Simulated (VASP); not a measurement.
Crystal: SiC3.

```
Si C
1.0
     2.81584    1.62572    3.32798
    -2.81584    1.62572    3.32798
     0.00000   -3.25145    3.32798
Si C
2 6
Direct
  0.62304 0.62304 0.62304
  0.37696 0.37696 0.37696
  0.70920 0.14598 0.14598
  0.85402 0.29080 0.85402
  0.14598 0.70920 0.14598
  0.29080 0.85402 0.85402
  0.14598 0.14598 0.70920
  0.85402 0.85402 0.29080
```

Base run:

```yaml
Program: VASP 6.6.1
Functional: PBE
Potentials_or_basis: VASP PAW PBE potentials, release 64 (Si, C)
Cutoff: 520 eV
k_mesh: 6 × 6 × 6
Occupations: gaussian, width 0.02 eV
Spin: no spin polarisation
```

Its results: band gap on the k mesh 0.90 eV (least direct gap 1.75 eV); pressure 0.1 GPa; largest force 0.052 eV/Å.

Q: After a change of settings the same cell gave: band gap on the k mesh 1.01 eV (least direct gap 1.91 eV); pressure -2.9 GPa; largest force 0.052 eV/Å. Which change was it?
A. k mesh from 6 × 6 × 6 to 3 × 3 × 3; occupations from gaussian, width 0.02 eV to gaussian, width 0.1 eV
B. further incar settings from ALGO = Normal; EDIFF = 1e-06; NBANDS = 26 to ALGO = Normal; EDIFF = 1e-07; NBANDS = 26
C. functional from PBE to r2SCAN

A: C.

Caveats: the PAW data sets were made with another functional, which shifts forces and pressure a little (at least some runs).

Wall times with 8 atoms in the input: PBE single point (3 runs), 18 to 90 s each; r2SCAN single point, 3.9 min. They ran on one MPI rank of Intel Xeon 6975P-C (Granite Rapids). Launch command: `mpirun -np 1 vasp_std > vasp.out`. The times give a sense of scale, and aren't a controlled comparison. The hosts were shared with other jobs, which can slow a run.
